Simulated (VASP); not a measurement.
# Ce2O (antifluorite type) (Fm-3m) in VASP: further runs

The runs below take Ce2O (antifluorite type) through single point, with PBE.

All numbers are computed with VASP 6.6.1; they aren't measurements. Logs are shortened: lines on timing, memory, paths and dates and some standing lists are left out, and cuts for length are marked.

### 1 The cell of the first run

It takes space group Fm-3m (No. 225, cubic). The conventional cell has a = 6.036 Å, b = 6.036 Å, c = 6.036 Å, α = 90.00°, β = 90.00°, γ = 90.00°. Within 3.4 Å of Ce (site symmetry -43m) lie 4 O at 2.61 Å and 6 Ce at 3.02 Å. Within 3.4 Å of O (site symmetry m-3m) lie 8 Ce at 2.61 Å.

### 2 Single point, PBE

File INCAR:

```
SYSTEM = Ce2O
ALGO     = Normal         ! electronic algorithm
EDIFF    = 1E-7           ! SCF threshold, eV
ENCUT    = 520            ! plane-wave cutoff, eV
GGA      = PE             ! functional
ISIF     = 2              ! what is computed and relaxed
ISMEAR   = -1             ! smearing method
LASPH    = .TRUE.         ! aspherical terms in the spheres
LCHARG   = .FALSE.        ! write CHGCAR
LREAL    = .FALSE.        ! projectors in reciprocal space
LWAVE    = .FALSE.        ! write WAVECAR
NBANDS   = 22             ! bands
NELM     = 100            ! most SCF steps
PREC     = Accurate       ! precision mode
SIGMA    = 0.06122561905347299 ! smearing width, eV
```

File KPOINTS:

```
k-points
0
G
  11 11 11
  0 0 0
```

File POSCAR:

```
Ce2O
1.0
    0.0000000000      3.0179573120      3.0179573120
    3.0179573120      0.0000000000      3.0179573120
    3.0179573120      3.0179573120      0.0000000000
Ce O
2 1
Direct
    0.2500000000      0.2500000000      0.2500000000
    0.7500000000      0.7500000000      0.7500000000
    0.0000000000      0.0000000000      0.0000000000
```

Potentials or basis: VASP PAW PBE potentials, release 64 (Ce, O).

Launch:

```sh
> cat potpaw_PBE.64/Ce/POTCAR potpaw_PBE.64/O/POTCAR > POTCAR
> mpirun -np 1 vasp_std > vasp.out
```

OUTCAR:

```text
SYSTEM = Ce2O
   EDIFF = 1E-7
   ENCUT = 520
   GGA = PE
   ISIF = 2
   ISMEAR = -1
   LASPH = .TRUE.
   LREAL = .FALSE.
   NELM = 100
   PREC = Accurate

 ion  position               nearest neighbor table
   1  0.250  0.250  0.250-   2 3.02   2 3.02   2 3.02   2 3.02   2 3.02   2 3.02
   2  0.750  0.750  0.750-   1 3.02   1 3.02   1 3.02   1 3.02   1 3.02   1 3.02
   3  0.000  0.000  0.000-

  LATTYP: Found a face centered cubic cell.
 ALAT       =     6.0359146240

  Lattice vectors:

 A1 = (   0.0000000000,   3.0179573120,   3.0179573120)
 A2 = (   3.0179573120,   0.0000000000,   3.0179573120)
 A3 = (   3.0179573120,   3.0179573120,   0.0000000000)

Analysis of symmetry for initial positions (statically):
=====================================================================
 Subroutine PRICEL returns:
 Original cell was already a primitive cell.

 Routine SETGRP: Setting up the symmetry group for a
 face centered cubic supercell.

 Subroutine GETGRP returns: Found 48 space group operations
 (whereof 48 operations were pure point group operations)
 out of a pool of 48 trial point group operations.

The static configuration has the point symmetry O_h .

Analysis of symmetry for dynamics (positions and initial velocities):
=====================================================================
 Subroutine PRICEL returns:
 Original cell was already a primitive cell.

 Routine SETGRP: Setting up the symmetry group for a
 face centered cubic supercell.

 Subroutine GETGRP returns: Found 48 space group operations
 (whereof 48 operations were pure point group operations)
 out of a pool of 48 trial point group operations.

The dynamic configuration has the point symmetry O_h .

 Subroutine INISYM returns: Found 48 space group operations
 (whereof 48 operations are pure point group operations),
 and found     1 'primitive' translations

----------------------------------------------------------------------------------------

                                     Primitive cell

  volume of cell :      54.9755

  direct lattice vectors                    reciprocal lattice vectors
     0.000000000  3.017957312  3.017957312    -0.165674974  0.165674974  0.165674974
     3.017957312  0.000000000  3.017957312     0.165674974 -0.165674974  0.165674974
     3.017957312  3.017957312  0.000000000     0.165674974  0.165674974 -0.165674974

  length of vectors
     4.268036161  4.268036161  4.268036161     0.286957473  0.286957473  0.286957473

  position of ions in fractional coordinates (direct lattice)
     0.250000000  0.250000000  0.250000000
     0.750000000  0.750000000  0.750000000
     0.000000000  0.000000000  0.000000000

  ion indices of the primitive-cell ions
   primitive index   ion index
                 1           1
                 2           2
                 3           3

----------------------------------------------------------------------------------------

 KPOINTS: k-points

Automatic generation of k-mesh.
 Grid dimensions read from file:
 generate k-points for:   11   11   11

 Generating k-lattice:

  Cartesian coordinates                     Fractional coordinates (reciprocal lattice)
    -0.015061361  0.015061361  0.015061361     0.090909091  0.000000000  0.000000000
     0.015061361 -0.015061361  0.015061361     0.000000000  0.090909091  0.000000000
     0.015061361  0.015061361 -0.015061361     0.000000000  0.000000000  0.090909091

  Length of vectors
     0.026087043  0.026087043  0.026087043

  Shift w.r.t. Gamma in fractional coordinates (k-lattice)
     0.000000000  0.000000000  0.000000000

 Subroutine IBZKPT returns following result:
 ===========================================

 Found     56 irreducible k-points:

 Following reciprocal coordinates:
            Coordinates               Weight
  0.000000  0.000000  0.000000      1.000000
  0.090909  0.000000  0.000000      8.000000
  0.181818  0.000000  0.000000      8.000000
  0.272727  0.000000  0.000000      8.000000
  0.363636  0.000000  0.000000      8.000000
  0.454545  0.000000  0.000000      8.000000
[... 16 lines left out ...]
 -0.272727  0.181818  0.000000     24.000000
 -0.181818  0.181818  0.000000     12.000000
 [... further k-points ...]
   k-points           NKPTS =     56   k-points in BZ     NKDIM =     56   number of bands    NBANDS=     22
   number of dos      NEDOS =    301   number of ions     NIONS =      3
   total plane-waves  NPLWV =  32768
   dimension x,y,z NGX =    32 NGY =   32 NGZ =   32
   dimension x,y,z NGXF=    64 NGYF=   64 NGZF=   64
   ions per type =               2   1
   NGX,Y,Z   is equivalent  to a cutoff of  12.46, 12.46, 12.46 a.u.
   NGXF,Y,Z  is equivalent  to a cutoff of  24.93, 24.93, 24.93 a.u.
 SYSTEM =  Ce2O
   PREC   = accura    normal or accurate (medium, high low for compatibility)
   ISTART =      0    job   : 0-new  1-cont  2-samecut
   ICHARG =      2    charge: 1-file 2-atom 10-const
   ISPIN  =      1    spin polarized calculation?
   LNONCOLLINEAR =      F non collinear calculations
   LSORBIT =      F    spin-orbit coupling
   LASPH  =      T    aspherical Exc in radial PAW
   ENCUT  =  520.0 eV  38.22 Ry    6.18 a.u.   7.94  7.94  7.94*2*pi/ulx,y,z
   NELM   =    100;   NELMIN=  2; NELMDL= -5     # of ELM steps
   EDIFF  = 0.1E-06   stopping-criterion for ELM
   LREAL  =      F    real-space projection
   EDIFFG = 0.1E-05   stopping-criterion for IOM
   NSW    =      0    number of steps for IOM
   IBRION =     -1    ionic relax: 0-MD 1-quasi-New 2-CG
   NFREE  =      0    steps in history (QN), initial steepest desc. (CG)
   ISIF   =      2    stress and relaxation
   ISYM   =      2    0-nonsym 1-usesym 2-fastsym
   POTIM  = 0.5000    time-step for ionic-motion
   TEBEG  =    0.0;   TEEND  =   0.0 temperature during run
   PSTRESS=    0.0 pullay stress
   NELECT =      30.0000    total number of electrons
   NUPDOWN=      -1.0000    fix difference up-down
   EMIN   =  10.00;   EMAX   =-10.00  energy-range for DOS
   EFERMI =   0.00;   METHOD = LEGACY
   ISMEAR =    -1;   SIGMA  =   0.06  broadening in eV -4-tet -1-fermi 0-gaus
   EFERMI_NEDOS =   21; number of points for ismear=-14 and -15
   IALGO  =     38    algorithm
   IMIX   =      4    mixing-type and parameters
     AMIX     =   0.40;   BMIX     =  1.00
     AMIX_MAG =   1.60;   BMIX_MAG =  1.00
  volume/ion in A,a.u.               =      18.33       123.66
  Fermi-wavevector in a.u.,A,eV,Ry     =   1.337803  2.528081 24.350575  1.789717
  Thomas-Fermi vector in A             =   2.466323
   LORBIT       =      0    0 simple, 1 ext, 2 COOP (PROOUT), +10 PAW based schemes
   GGA     = PE    functional components
   LHFCALC =     F    Hartree Fock is set to
   AEXX    =    0.0000 exact exchange contribution
   IVDW    =     0    specifies the selected vdW correction
   LEPSILON=     F    determine dielectric tensor
   LRPA    =     F    only Hartree local field effects (RPA)
 non-spin polarized calculation
  energy-cutoff  :      520.00
  volume of cell :       54.98
 maximum number of plane-waves:      1496
   NGX = 15   NGY = 15   NGZ = 15

 number of electron      30.0000004 magnetization

 Free energy of the ion-electron system (eV)
  ---------------------------------------------------
  ext. energy  EPLUGINS =         0.00000000
  ---------------------------------------------------
  free energy    TOTEN  =       -20.49771913 eV

  energy without entropy =      -20.39522154  energy(sigma->0) =      -20.44647033

 E-fermi :  10.3732     XC(G=0): -11.7541

 val. band max:       10.3686718232   @ k =   0.4545   0.1818   0.0000
 cond. band min:      10.3921274153   @ k =   0.3636   0.0000   0.0000
 fundamental gap:      0.0234555920
 Fermi energy:        10.3732116323

 k-point     1 :       0.0000    0.0000    0.0000
  band No.  band energies     occupation
      1     -24.9996      2.00000
      2     -23.5042      2.00000
      3      -9.0790      2.00000
      4      -8.2190      2.00000
      5      -8.2190      2.00000
      6      -8.2190      2.00000
[... 14 lines left out ...]
     21      10.9002      0.00037
     22      11.0478      0.00003

 k-point     2 :       0.0909    0.0000    0.0000
  band No.  band energies     occupation
      1     -24.9700      2.00000
      2     -23.5351      2.00000
      3      -9.1676      2.00000
      4      -8.1975      2.00000
      5      -8.1907      2.00000
      6      -8.1907      2.00000
[... 14 lines left out ...]
     21      10.8997      0.00037
     22      11.0492      0.00003

 k-point     3 :       0.1818    0.0000    0.0000
  band No.  band energies     occupation
      1     -24.8834      2.00000
      2     -23.6254      2.00000
      3      -9.4114      2.00000
      4      -8.1055      2.00000
      5      -8.1055      2.00000
      6      -8.0912      2.00000
[... 14 lines left out ...]
     21      10.9441      0.00018
     22      11.0445      0.00003

 k-point     4 :       0.2727    0.0000    0.0000
  band No.  band energies     occupation
      1     -24.7461      2.00000
      2     -23.7672      2.00000
      3      -9.7141      2.00000
      4      -7.9629      2.00000
      5      -7.9629      2.00000
      6      -7.8934      2.00000
[... 14 lines left out ...]
     21      10.9612      0.00013
     22      11.0622      0.00003

 k-point     5 :       0.3636    0.0000    0.0000
  band No.  band energies     occupation
      1     -24.5693      2.00000
      2     -23.9484      2.00000
      3      -9.9693      2.00000
      4      -7.7639      2.00000
      5      -7.7639      2.00000
      6      -7.6655      2.00000
[... 417 lines left out ...]
 k-point    22 :      -0.3636    0.1818    0.0000
  band No.  band energies     occupation
      1     -24.3904      2.00000
      2     -24.1122      2.00000
      3     -10.3743      2.00000
      4      -8.3881      2.00000
      5      -7.7767      2.00000
      6      -7.1582      2.00000
[... 14 lines left out ...]
     21      11.0072      0.00006
     22      11.0146      0.00006

 k-point    23 :      -0.2727    0.1818    0.0000
  band No.  band energies     occupation
      1     -24.5631      2.00000
      2     -23.9426      2.00000
      3     -10.1779      2.00000
      4      -8.4145      2.00000
      5      -7.4247      2.00000
      6      -7.3931      2.00000
[... 14 lines left out ...]
     21      11.0078      0.00006
     22      11.0626      0.00003

 k-point    24 :      -0.1818    0.1818    0.0000
  band No.  band energies     occupation
      1     -24.7104      2.00000
      2     -23.7980      2.00000
      3      -9.8887      2.00000
      4      -8.3924      2.00000
      5      -7.6819      2.00000
      6      -7.5811      2.00000
[... 14 lines left out ...]
     21      10.9821      0.00010
     22      11.0089      0.00006

 [... further k-points ...]

------------------------ aborting loop because EDIFF is reached ----------------------------------------

  FORCE on cell =-STRESS in cart. coord.  units (eV):
  Direction    XX          YY          ZZ          XY          YZ          ZX
  --------------------------------------------------------------------------------------
  -------------------------------------------------------------------------------------
  Total        0.5859067      0.5859067      0.5859067     -0.0000000      0.0000000      0.0000000
  in kB       17.0753560     17.0753560     17.0753560     -0.0000000      0.0000000      0.0000000
  external PRESSURE =      17.0753560 kB  Pullay stress =       0.0000000 kB

 VOLUME and BASIS-vectors are now :
 -----------------------------------------------------------------------------
  energy-cutoff  :      520.00
  volume of cell :       54.98
      direct lattice vectors                 reciprocal lattice vectors
     0.000000000  3.017957312  3.017957312    -0.165674974  0.165674974  0.165674974
     3.017957312  0.000000000  3.017957312     0.165674974 -0.165674974  0.165674974
     3.017957312  3.017957312  0.000000000     0.165674974  0.165674974 -0.165674974

 POSITION                                       TOTAL-FORCE (eV/Angst)
 -----------------------------------------------------------------------------------
      1.50898      1.50898      1.50898         0.000000      0.000000     -0.000000
      4.52694      4.52694      4.52694        -0.000000     -0.000000      0.000000
      0.00000      0.00000      0.00000         0.000000     -0.000000      0.000000
 -----------------------------------------------------------------------------------
    total drift:                                0.000000     -0.000000      0.000000

  FREE ENERGIE OF THE ION-ELECTRON SYSTEM (eV)
  ---------------------------------------------------
  free  energy   TOTEN  =       -20.4977191261 eV

  energy  without entropy=      -20.3952215360  energy(sigma->0) =      -20.44647033
```

It took 98 s on 1 thread of AMD EPYC 7R43 (Zen 3), shared host; peak memory 0.18 GiB.

Results:

```
Free energy            : -20.4977 eV
Pressure               : 1.7 GPa
Band gap on the k mesh : zero (bands 15 and 16 overlap by 0.08 eV)
```

Levels at points of the mesh, in eV from the Fermi level:
```tsv
k point	band 13	band 14	band 15	band 16	band 17	band 18
(0.00, 0.00, 0.00)	-2.11	-2.11	-1.60	0.48	0.48	0.48
```

Caveat: spin-orbit coupling is left out, which moves the levels of the heavy elements; the run has no spin polarisation; semilocal functionals describe open f shells poorly, which spoils levels, moments and volumes. With open d or f shells a metallic result of PBE can be an artefact of self-interaction; +U or a hybrid may open a gap.

### 3 Single point, PBE

This run uses another cell than the first one, of 18.70 Å³/atom.

File INCAR:

```
ALGO = Normal
EDIFF = 1E-6
ENCUT = 520
GGA = PE
ISIF = 2
ISMEAR = -1
LASPH = T
LCHARG = F
LREAL = F
LWAVE = F
NBANDS = 22
NELM = 80
PREC = Accurate
SIGMA = 0.06122561905347299
```

File KPOINTS:

```
k-points
0
Gamma
  11 11 11
```

File POSCAR:

```
Ce2O
1.0
    0.0000000000      3.0383495340      3.0383495340
    3.0383495340      0.0000000000      3.0383495340
    3.0383495340      3.0383495340      0.0000000000
Ce O
2 1
Direct
    0.2500000000      0.2500000000      0.2500000000
    0.7500000000      0.7500000000      0.7500000000
    0.0000000000      0.0000000000      0.0000000000
```

Potentials or basis: VASP PAW PBE potentials, release 64 (Ce, O).

Launch:

```sh
> cat potpaw_PBE.64/Ce/POTCAR potpaw_PBE.64/O/POTCAR > POTCAR
> mpirun -np 1 vasp_std > vasp.out
```

It took 84 s on 1 thread of AMD EPYC 7R43 (Zen 3), shared host; peak memory 0.19 GiB.

Results (log left out):

* Free energy: -20.5047 eV
* Pressure: -0.3 GPa
* Band gap on the k mesh: zero (bands 15 and 16 overlap by 0.08 eV)

Levels at points of the mesh, in eV from the Fermi level:
| k point | band 13 | band 14 | band 15 | band 16 | band 17 | band 18 |
| --- | --- | --- | --- | --- | --- | --- |
| (0.00, 0.00, 0.00) | -2.05 | -2.05 | -1.62 | 0.46 | 0.46 | 0.46 |

Caveat: spin-orbit coupling is left out, which moves the levels of the heavy elements; the run has no spin polarisation; semilocal functionals describe open f shells poorly, which spoils levels, moments and volumes.

### 4 Single point, PBE

This run uses another cell than the first one, of 19.07 Å³/atom.

File INCAR:

```
PREC = Accurate ; ENCUT = 520
EDIFF = 1E-7 ; ISMEAR = -1
SIGMA = 0.06122561905347299 ; LREAL = False
LASPH = True ; NELM = 60
ALGO = Normal ; ISIF = 2
LWAVE = False ; LCHARG = True
GGA = PE ; LELF = True
LVHAR = True ; NBANDS = 22
```

File KPOINTS:

```
regular mesh
0
Gamma
  11 11 11
```

File POSCAR:

```
Ce2O
1.0
    0.0000000000      3.0584716405      3.0584716405
    3.0584716405      0.0000000000      3.0584716405
    3.0584716405      3.0584716405      0.0000000000
Ce O
2 1
Direct
    0.2500000000      0.2500000000      0.2500000000
    0.7500000000      0.7500000000      0.7500000000
    0.0000000000      0.0000000000      0.0000000000
```

Launch:

```sh
> cat potpaw_PBE.64/Ce/POTCAR potpaw_PBE.64/O/POTCAR > POTCAR
> mpirun -np 1 vasp_std > vasp.out
```

Run time: 1.7 min. Hardware: 1 thread of AMD EPYC 7R43 (Zen 3), shared host; peak memory 0.18 GiB.

Results (log left out):

```yaml
Free_energy: -20.4986 eV
Pressure: -2.0 GPa
Band_gap_on_the_k_mesh: zero (bands 15 and 16 overlap by 0.09 eV)
```

Levels at points of the mesh, in eV from the Fermi level:
```tsv
k point	band 13	band 14	band 15	band 16	band 17	band 18
(0.00, 0.00, 0.00)	-1.99	-1.99	-1.65	0.45	0.45	0.45
```

Caveat: spin-orbit coupling is left out, which moves the levels of the heavy elements; the run has no spin polarisation; semilocal functionals describe open f shells poorly, which spoils levels, moments and volumes. With open d or f shells a metallic result of PBE can be an artefact of self-interaction; +U or a hybrid may open a gap.

[end of part 1 of 2]
